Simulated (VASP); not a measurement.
Here is a VASP 6.6.1 calculation.

The input INCAR:

```
PREC = Accurate
ENCUT = 660
EDIFF = 1E-8
ISMEAR = 0
SIGMA = 0.01
LREAL = False
LASPH = True
NELM = 120
ALGO = Normal
ISIF = 3
LWAVE = False
LCHARG = True
METAGGA = R2SCAN
LMIXTAU = True
NBANDS = 11
IBRION = 6
NFREE = 2
POTIM = 0.015
NSW = 1
GGA_COMPAT = False
```

The input KPOINTS:

```
regular mesh
0
Gamma
  8 8 8
```

The input POSCAR:

```
MgSe
1.0
    0.0000000000      2.7361027654      2.7361027654
    2.7361027654      0.0000000000      2.7361027654
    2.7361027654      2.7361027654      0.0000000000
Mg Se
1 1
Direct
    0.0000000000      0.0000000000      0.0000000000
    0.5000000000      0.5000000000      0.5000000000
```

Potentials or basis: VASP PAW PBE potentials, release 64 (Mg, Se).

Command:

```bash
$ cat potpaw_PBE.64/Mg/POTCAR potpaw_PBE.64/Se/POTCAR > POTCAR
$ mpirun -np 1 vasp_std > vasp.out
```

Problem. What does it give for the elastic constants C11, C12, C44?

Solution. 124, 37, 49 GPa.

Problem. Predict the Voigt bulk modulus.

Solution. 66 GPa.

Problem. What does it give for the highest phonon frequency at Γ, LO-TO splitting left out?

Solution. 182 cm⁻¹.

Phonon frequencies in cm⁻¹ (negative: imaginary):
```tsv
q point	frequencies
(0.000, 0.000, 0.000)	-1 -1 -1 182 182 182
```

Caveat: the PAW data sets were made with another functional, which shifts forces and pressure a little.

The r2SCAN elastic-constant run behind this (2 atoms in its input) took 69 min (wall time) on one MPI rank of virtual AMD Turin. The host was shared with other jobs, which can slow a run.
